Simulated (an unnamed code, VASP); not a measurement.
**SnO2 in VASP and in the unnamed code**

```xyz
6
Lattice="4.7598 0.0000 0.0000 0.0000 4.7601 0.0000 0.0000 0.0000 3.2007" Properties=species:S:1:pos:R:3 pbc="T T T"
Sn    2.3799    2.3800    1.6004
Sn    0.0000    0.0000    0.0000
O     1.2437    1.2442   -0.1500
O     3.8358    0.9237    1.6004
O     0.9241    3.8364    1.6004
O     3.3040    3.3037    0.0000
```

Alike in both runs: task single point; functional r2SCAN; k mesh 6 × 6 × 8; occupations gaussian, width 0.05 eV; no spin polarisation.

```csv
,VASP,unnamed code
version,VASP 6.6.1,unnamed code
potentials or method,"VASP PAW PBE potentials, release 64 (Sn_d, O)","scalar-relativistic, plane waves, PAW"
plane-wave cutoff (eV),660,500
valence electrons in the cell,52,52
```

|  | VASP | unnamed code | unnamed code less VASP |
| --- | --- | --- | --- |
| gap on the k mesh at the Fermi level (eV) | 1.44 | 1.43 | -0.019 |
| least direct gap on the mesh (eV) | 1.44 | 1.43 | -0.019 |
| pressure (GPa) | 7.3 | 6.6 | -0.75 |
| traceless stress, the component that is largest in VASP (GPa) | 10.93 | 11.10 | +0.175 |
| rms of the force components (eV/Å) | 2.857 | 2.846 | -0.0115 |

VASP's potentials were made for PBE, not for r2SCAN. Atom by atom the forces differ by 0.025 eV/Å (rms over components).

Time and hardware:

- unnamed code: 53 s of wall time on 2 threads of an Intel Xeon at 2.5 GHz (Skylake/Cascade Lake), started by `dft run input.yaml --threads 2 --pin off --max-ram 5120MiB --backend cpu --events-out ev --progress --plain --runs-dir out`.

Each run was timed once on a host shared with other jobs, which can slow it. A time includes anything else that the run computed. The unnamed code was a development build. These times show the scale of the cost.
